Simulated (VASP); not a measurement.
Input of a VASP 6.6.1 run:

INCAR

```
  PREC = Accurate
  ENCUT = 520
  EDIFF = 1E-7
  ISMEAR = 0
  SIGMA = 0.1
  LREAL = F
  LASPH = T
  NELM = 100
  ALGO = Normal
  ISIF = 2
  LWAVE = F
  LCHARG = T
  GGA = PE
  LELF = T
  LVHAR = T
  NBANDS = 24
```

Contents of KPOINTS:

```
Automatic mesh
0
Gamma
  15 15 15
```

POSCAR

```
CoPtO2
1.0
    1.4122699170      0.8153744170      5.9393891090
   -1.4122699170      0.8153744170      5.9393891090
    0.0000000000     -1.6307488340      5.9393891090
Co Pt O
1 1 2
Direct
    0.5000000000      0.5000000000      0.5000000000
    0.0000000000      0.0000000000      0.0000000000
    0.8877559700      0.8877559700      0.8877559700
    0.1122440300      0.1122440300      0.1122440300
```

Potentials or basis: VASP PAW PBE potentials, release 64 (Co, Pt, O).

Run with:

```bash
$ cat potpaw_PBE.64/Co/POTCAR potpaw_PBE.64/Pt/POTCAR potpaw_PBE.64/O/POTCAR > POTCAR
$ mpirun -np 1 vasp_std > vasp.out
```

(1) Estimate the largest force.

(2) Predict the pressure.

(3) Predict the band gap on the k mesh.

## Answers

(1) 0.077 eV/Å.

(2) 6.2 GPa.

(3) zero (an odd number of electrons rules out a gap without spin polarisation).

Caveat: the cell stands under pressure; spin-orbit coupling is left out, which moves the levels of the heavy elements; an odd number of electrons without spin polarisation forces a metal; a magnetic or distorted state may lie lower; the run has no spin polarisation; semilocal functionals often make such compounds metallic where correlation or magnetic order opens a gap, which also shifts bond lengths.

Cost: the PBE single point behind this (4 atoms in its input) needed 18 min on one MPI rank of Intel Xeon 6975P-C (Granite Rapids). The host was shared with other jobs.
